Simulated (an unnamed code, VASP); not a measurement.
## Two plane-wave programs on In2O3

POSCAR

```
In2O3
1.0
    2.6162397591      1.5104867292      4.6107488901
   -2.6162397591      1.5104867292      4.6107488901
    0.0000000000     -3.0209734584      4.6107488901
In O
4 6
Direct
    0.3570704061      0.3570704061      0.3570704061
    0.1429295939      0.1429295939      0.1429295939
    0.6429295939      0.6429295939      0.6429295939
    0.8570704061      0.8570704061      0.8570704061
    0.5465740402      0.9534259598      0.2500000000
    0.2500000000      0.5465740402      0.9534259598
    0.9534259598      0.2500000000      0.5465740402
    0.4534259598      0.0465740402      0.7500000000
    0.7500000000      0.4534259598      0.0465740402
    0.0465740402      0.7500000000      0.4534259598
```

Contents of INCAR.step1:

```
SYSTEM = In2O3
ALGO     = Normal         ! electronic algorithm
EDIFF    = 1E-4           ! SCF threshold, eV
ENCUT    = 520            ! plane-wave cutoff, eV
GGA      = PE             ! functional
ISMEAR   = 0              ! smearing method
LASPH    = .TRUE.         ! aspherical terms in the spheres
LCHARG   = .FALSE.        ! write CHGCAR
LREAL    = .FALSE.        ! projectors in reciprocal space
LWAVE    = .TRUE.         ! write WAVECAR
NBANDS   = 55             ! bands
NELM     = 100            ! most SCF steps
PREC     = Accurate       ! precision mode
SIGMA    = 0.05           ! smearing width, eV
```

INCAR.step2

```
SYSTEM = In2O3
ALGO     = Normal         ! electronic algorithm
EDIFF    = 1E-6           ! SCF threshold, eV
ENCUT    = 520            ! plane-wave cutoff, eV
ISIF     = 2              ! what is computed and relaxed
ISMEAR   = 0              ! smearing method
ISTART   = 1            
LASPH    = .TRUE.         ! aspherical terms in the spheres
LCHARG   = .TRUE.         ! write CHGCAR
LELF     = .TRUE.         ! ELF
LMIXTAU  = .TRUE.       
LREAL    = .FALSE.        ! projectors in reciprocal space
LVHAR    = .TRUE.       
LWAVE    = .FALSE.        ! write WAVECAR
METAGGA  = R2SCAN         ! meta-GGA
NBANDS   = 55             ! bands
NELM     = 100            ! most SCF steps
PREC     = Accurate       ! precision mode
SIGMA    = 0.05           ! smearing width, eV
```

The input KPOINTS:

```
k-points
0
G
  6 6 6
  0 0 0
```

Input for the unnamed code:

```yaml
crystal:
  lattice:
    - [2.6162397591, 1.5104867292, 4.6107488901]
    - [-2.6162397591, 1.5104867292, 4.6107488901]
    - [0.0, -3.0209734584, 4.6107488901]
  atoms:
    - { symbol: In, position: [0.3570704061, 0.3570704061, 0.3570704061] }
    - { symbol: In, position: [0.1429295939, 0.1429295939, 0.1429295939] }
    - { symbol: In, position: [0.6429295939, 0.6429295939, 0.6429295939] }
    - { symbol: In, position: [0.8570704061, 0.8570704061, 0.8570704061] }
    - { symbol: O, position: [0.5465740402, 0.9534259598, 0.25] }
    - { symbol: O, position: [0.25, 0.5465740402, 0.9534259598] }
    - { symbol: O, position: [0.9534259598, 0.25, 0.5465740402] }
    - { symbol: O, position: [0.4534259598, 0.0465740402, 0.75] }
    - { symbol: O, position: [0.75, 0.4534259598, 0.0465740402] }
    - { symbol: O, position: [0.0465740402, 0.75, 0.4534259598] }
basis:
  ecutwfc: 500
kpoints:
  mp_grid: { grid: [6, 6, 6] }
hamiltonian:
  xc: r2scan
scf:
  occupations: { method: gaussian, width: 0.05 }
output:
  forces: true
  stress: true
  eigenvalues: true
```

Change from the starting cell: strain -0.050 along x and y, -0.050 along z, atoms carried along.

Alike in both runs: task single point; functional r2SCAN; k mesh 6 × 6 × 6; occupations gaussian, width 0.05 eV; no spin polarisation.

|  | VASP | unnamed code |
| --- | --- | --- |
| version | VASP 6.6.1 | unnamed code |
| potentials or method | VASP PAW PBE potentials, release 64 (In_d, O) | scalar-relativistic, plane waves, PAW |
| plane-wave cutoff (eV) | 520 | 500 |
| valence electrons in the cell | 88 | 88 |

|  | VASP | unnamed code | unnamed code less VASP |
| --- | --- | --- | --- |
| gap on the k mesh at the Fermi level (eV) | 2.83 | 2.81 | -0.023 |
| least direct gap on the mesh (eV) | 2.83 | 2.81 | -0.023 |
| pressure (GPa) | 41.6 | 39.7 | -1.85 |
| traceless stress, the component that is largest in VASP (GPa) | -3.95 | -3.85 | +0.106 |
| rms of the force components (eV/Å) | 0.169 | 0.154 | -0.0150 |

VASP's potentials were made for PBE, not for r2SCAN. Atom by atom the forces differ by 0.017 eV/Å (rms over components). Both programs put the cell under a high pressure, so it lies far from rest at this level.

How long it took:

- unnamed code: 3.7 s of wall time on 2 threads of an AMD EPYC 9R45 (Zen 5), started by `dft run input.yaml --threads 2 --pin off --max-ram 5120MiB --backend cpu --events-out ev --progress --plain --runs-dir out`.

Each time is that of a single run on a shared host, so it is rough. A time includes anything else that the run computed. The unnamed code was a development build. These times show the scale of the cost.
